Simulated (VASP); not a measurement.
Input of a VASP 6.6.1 run:

Contents of INCAR:

```
  PREC = Accurate
  ENCUT = 400
  EDIFF = 1E-6
  ISMEAR = -1
  SIGMA = 0.05
  LREAL = Auto
  LASPH = T
  NELM = 120
  ALGO = Normal
  ISIF = 2
  LWAVE = F
  LCHARG = T
  GGA = PS
  LELF = T
  LVHAR = T
  NBANDS = 170
  NELECT = 264.0
  GGA_COMPAT = F
```

KPOINTS

```
Automatic mesh
0
Gamma
  1 1 1
```

The input POSCAR:

```
KSi64
1.0
   10.8655790000      0.0000000000      0.0000000000
    0.0000000000     10.8655790000      0.0000000000
    0.0000000000      0.0000000000     10.8655790000
Si K
64 1
Direct
    0.9997900000      0.9996100000      0.9996300000
    0.9979800000      0.9978200000      0.4987500000
    0.9979800000      0.4987500000      0.9977900000
    0.9976900000      0.5010100000      0.5010200000
    0.4989200000      0.9978300000      0.9978200000
    0.5011900000      0.9975100000      0.5010300000
    0.5011900000      0.5010300000      0.9974800000
    0.5123300000      0.5121900000      0.5121400000
    0.1247800000      0.1245900000      0.1245700000
    0.1171000000      0.1169200000      0.6330900000
    0.1170800000      0.6331000000      0.1168900000
    0.1253900000      0.6247600000      0.6247600000
    0.6332700000      0.1169200000      0.1169400000
    0.6249600000      0.1252300000      0.6247500000
    0.6249300000      0.6247700000      0.1252100000
    0.6339900000      0.6338200000      0.6338200000
    0.2481900000      0.2479700000      0.9972500000
    0.2388800000      0.2386200000      0.5112000000
    0.2508200000      0.7517800000      0.9978400000
    0.2486400000      0.7524800000      0.5012100000
    0.7520200000      0.2505600000      0.9978500000
    0.7527000000      0.2484400000      0.5011900000
    0.7497300000      0.7495200000      0.0001300000
    0.7522800000      0.7520300000      0.4991500000
    0.3745900000      0.3745200000      0.1158700000
    0.3754700000      0.3753300000      0.6339900000
    0.3751700000      0.8749700000      0.1241800000
    0.3752400000      0.8751300000      0.6258200000
    0.8751300000      0.3750300000      0.1241800000
    0.8752300000      0.3751500000      0.6258200000
    0.8750400000      0.8749200000      0.1247100000
    0.8753300000      0.8751900000      0.6256600000
    0.2481500000      0.9972800000      0.2480200000
    0.2507300000      0.9978400000      0.7518500000
    0.2387700000      0.5112100000      0.2386700000
    0.2486100000      0.5012000000      0.7524700000
    0.7519600000      0.9978300000      0.2506500000
    0.7497000000      0.0001400000      0.7495600000
    0.7526600000      0.5012200000      0.2484500000
    0.7522000000      0.4991300000      0.7520900000
    0.3746800000      0.1159200000      0.3744400000
    0.3752200000      0.1241800000      0.8749000000
    0.3754700000      0.6340600000      0.3752800000
    0.3753100000      0.6258200000      0.8750300000
    0.8751600000      0.1241800000      0.3749700000
    0.8751100000      0.1246900000      0.8748700000
    0.8753000000      0.6258200000      0.3750800000
    0.8753500000      0.6256600000      0.8751200000
    0.9975000000      0.2480300000      0.2479700000
    0.9980100000      0.2506200000      0.7517600000
    0.9980100000      0.7518300000      0.2505700000
    0.0003200000      0.7495600000      0.7495200000
    0.5113500000      0.2387000000      0.2386200000
    0.5013900000      0.2484900000      0.7524300000
    0.5014000000      0.7525100000      0.2484400000
    0.4993100000      0.7521100000      0.7520300000
    0.1161400000      0.3744500000      0.3745100000
    0.1243500000      0.3749900000      0.8749400000
    0.1243400000      0.8749300000      0.3750300000
    0.1248800000      0.8748700000      0.8749400000
    0.6342500000      0.3753000000      0.3753100000
    0.6260000000      0.3750700000      0.8751300000
    0.6259900000      0.8750600000      0.3751600000
    0.6258200000      0.8751500000      0.8751800000
    0.3752500000      0.3751600000      0.3751200000
```

Potentials or basis: VASP PAW PBE potentials, release 64 (Si, K_sv).

Run with:

```console
$ cat potpaw_PBE.64/Si/POTCAR potpaw_PBE.64/K_sv/POTCAR > POTCAR
$ mpirun -np 1 vasp_gam > vasp.out
```

(1) Predict the largest force.

Answers

(1) 0.288 eV/Å.

Caveat: the k points lie up to 0.58 Å⁻¹ apart; the cell carries a net charge on a neutralising background, which shifts energy and pressure; the PAW data sets were made with another functional, which shifts forces and pressure a little.

Cost: the PBEsol single point behind this (65 atoms in its input) needed 4.1 min of wall time on one MPI rank of AMD EPYC 7R13 (Zen 3). The host was shared, so the time is rough.
